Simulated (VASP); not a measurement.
A run of VASP 6.6.1:

INCAR

```
PREC = Accurate ; ENCUT = 520
EDIFF = 1E-7 ; ISMEAR = 1
SIGMA = 0.1 ; LREAL = F
LASPH = T ; NELM = 80
ALGO = Normal ; ISIF = 2
LWAVE = F ; LCHARG = F
GGA = PS ; NBANDS = 10
```

KPOINTS

```
Automatic mesh
0
Gamma
  7 7 5
```

The input POSCAR:

```
MgSi
1.0
    2.9120700000     -0.0222400000     -0.0116100000
   -0.0222400000      2.9116100000     -0.0009500000
   -0.0163700000     -0.0013400000      4.0668600000
Mg Si
1 1
Direct
    0.0639900000      0.9788700000      0.9916700000
    0.5234600000      0.4966400000      0.4804500000
```

Potentials or basis: VASP PAW PBE potentials, release 64 (Mg, Si).

Command:

```bash
$ cat potpaw_PBE.64/Mg/POTCAR potpaw_PBE.64/Si/POTCAR > POTCAR
$ mpirun -np 1 vasp_std > vasp.out
```

Hardware: 1 thread of Intel Xeon 6975P-C (shared host).

Q: How long does it take, and how much memory?

A: Wall time 13 s on 1 thread of Intel Xeon 6975P-C (shared host), peak memory 0.18 GiB. Counts: scf iterations 12, k points 123.
